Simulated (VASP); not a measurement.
A run of VASP 6.6.1 is set up as follows.

The input INCAR:

```
ALGO = Fast
EDIFF = 1E-6
ENCUT = 520
ISIF = 2
ISMEAR = 0
LASPH = T
LCHARG = F
LREAL = F
LWAVE = F
NBANDS = 13
NELM = 80
PREC = Accurate
SIGMA = 0.15
```

KPOINTS

```
k-points
0
Gamma
  22 22 22
```

Contents of POSCAR:

```
W
1.0
    0.0000000000      2.1457677172      1.8387083569
    2.1457677172      0.0000000000      1.8387083569
    2.1457677172      2.1457677172      0.0000000000
W
1
Direct
    0.0000000000      0.0000000000      0.0000000000
```

Potentials or basis: VASP PAW LDA potentials, release 64 (W_sv).

Run with:

```console
$ cat potpaw_LDA.64/W_sv/POTCAR > POTCAR
$ mpirun -np 1 vasp_std > vasp.out
```

(1) Predict the band gap on the k mesh.

(2) Predict the pressure.

## Answers

(1) zero (bands 7 and 8 overlap by 5.21 eV).

(2) -21.0 GPa.

Caveat: the stress differs along the axes, from -39 to -12 GPa; spin-orbit coupling is left out, which moves the levels of the heavy elements.

Cost: the LDA single point behind this took 91 s on one MPI rank of Intel Xeon Platinum 8488C (Sapphire Rapids). The host was shared with other jobs, which can slow a run.
